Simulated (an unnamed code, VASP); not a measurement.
**Two plane-wave programs on TaN**

```
Ta N
1.0
     1.53658    0.91694    2.51844
     1.50684   -0.92256   -2.49823
    -1.54631    4.54324   -2.49781
Ta N
2 2
Direct
  0.00024 0.53602 0.47959
  0.05553 0.92687 0.02738
  0.51997 0.34319 0.74627
  0.42426 0.69392 0.24676
```

Change from the starting cell: cell x2, atoms moved at random (sigma 0.15 Å) and cell strained at random (1.5 %), then relaxed without symmetry.

Alike in both runs: task relaxation of cell and atoms; functional PBE; k mesh 8 × 8 × 8; occupations gaussian, width 0.2 eV; no spin polarisation.

|  | VASP | unnamed code |
| --- | --- | --- |
| version | VASP 6.6.1 | unnamed code |
| potentials or method | VASP PAW PBE potentials, release 64 (Ta_pv, N) | scalar-relativistic, plane waves, PAW |
| plane-wave cutoff (eV) | 600 | 420 |
| valence electrons in the cell | 32 | 36 |

```tsv
	VASP	unnamed code	unnamed code less VASP
gap on the k mesh at the Fermi level, each at its own relaxed structure (eV)	none	none	-
relaxed volume (Å³/atom)	10.80	10.78	-0.019
relaxed length of the cell vector where the two differ most in proportion (Å)	3.115	3.112	-0.0029
```

A gap of «none» marks a metal or a gap that the smearing closes. VASP's potentials hold 32 valence electrons a cell and the unnamed code's 36, so a difference there can come from the potentials and not from the codes.

Spin-orbit coupling is off throughout. Noted on VASP's run: too few bands were computed for a metal, which touches its energy and stress.

Time and hardware:

- unnamed code: 216 s of wall time on 1 thread of an Arm Neoverse V1, started by `dft run input.yaml --threads 1 --pin off --max-ram 2560MiB --backend cpu --events-out ev --progress --plain --runs-dir out`.

Each run was timed once on a host shared with other jobs, which can slow it. The unnamed code's time covers its whole relaxation, of 8 steps. The unnamed code was a development build.
